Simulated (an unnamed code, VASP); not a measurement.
Two plane-wave programs on Ta

```
Ta
1.0
    -1.62767    1.62767    1.62767
     1.62767   -1.62767    1.62767
     1.62767    1.62767   -1.62767
Ta
1
Direct
  0.00000 0.00000 0.00000
```

Alike in both runs: task single point; functional LDA; k mesh 14 × 14 × 14; occupations methfessel-paxton of order 1, width 0.03 eV; no spin polarisation.

|  | VASP | unnamed code |
| --- | --- | --- |
| version | VASP 6.6.1 | unnamed code |
| potentials or method | VASP PAW LDA potentials, release 64 (Ta_pv), cutoff 520 eV | plane waves (420 eV) with PAW, scalar-relativistic |
| valence electrons in the cell | 11 | 13 |

VASP gave:

| Property | Result |
| --- | --- |
| pressure (GPa) | 0.8 |

Task: What did the unnamed code give for the same quantities?

Result: Pressure (GPa): -0.1.

LDA's correlation is that of Perdew and Zunger in VASP and of Perdew and Wang (1992) in the unnamed code. VASP's potentials hold 11 valence electrons a cell and the unnamed code's 13, so a difference there can come from the potentials and not from the codes.

Neither program's run includes spin-orbit coupling.

Time and hardware:

- unnamed code: 1 s of wall time on 2 threads of an Arm Neoverse V1, started by `dft run input.yaml --threads 2 --pin off --max-ram 5120MiB --backend cpu --events-out ev --progress --plain --runs-dir out`.

Each run was timed once on a host shared with other jobs, which can slow it. A time includes anything else that the run computed. The unnamed code was a development build. These times show the scale of the cost.
